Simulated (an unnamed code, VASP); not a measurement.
**ScAl3N4 in VASP and in the unnamed code**

```xyz
8
Lattice="-3.2054 0.0000 0.0000 0.0000 5.5971 0.0003 1.6027 -2.7988 -5.0598" Properties=species:S:1:pos:R:3 pbc="T T T"
Sc    0.0000    1.8481   -0.0553
Al   -1.6027    4.6826    0.0005
Al   -1.6027    0.9120   -2.5635
Al    0.0000    3.7561   -2.4850
N    -1.6027   -0.9486   -3.0357
N     0.0000    1.8852   -3.0967
N    -1.6027    0.8111   -0.6902
N     0.0000    3.8440   -0.5807
```

Alike in both runs: functional r2SCAN; k mesh 8 × 8 × 8; occupations gaussian, width 0.02 eV; no spin polarisation.

The unnamed code relaxed the structure, and its values are those at the end. VASP's run is a single point on that final structure, the one shown.

```csv
,VASP,unnamed code
version,VASP 6.6.1,unnamed code
potentials or method,"VASP PAW PBE potentials, release 64 (Sc_sv, Al, N)","scalar-relativistic, plane waves, PAW"
plane-wave cutoff (eV),520,500
valence electrons in the cell,40,40
```

```csv
,VASP,unnamed code,unnamed code less VASP
gap on the k mesh at the Fermi level (eV),4.28,4.25,-0.032
least direct gap on the mesh (eV),4.44,4.40,-0.041
pressure (GPa),0.1,0.0,-0.14
rms of the force components (eV/Å),0.034,0.001,-0.0338
```

VASP's potentials were made for PBE, not for r2SCAN.

Time and hardware:

- unnamed code: 25 s of wall time on 8 threads of an Intel Xeon Platinum 8488C (Sapphire Rapids), started by `dft run input.yaml --threads 8 --pin off --max-ram 22528MiB --backend cpu --events-out ev --progress --plain --runs-dir out`.

Each time is that of a single run on a shared host, so it is rough. The unnamed code's time covers its whole relaxation, of 4 steps. The unnamed code was a development build.
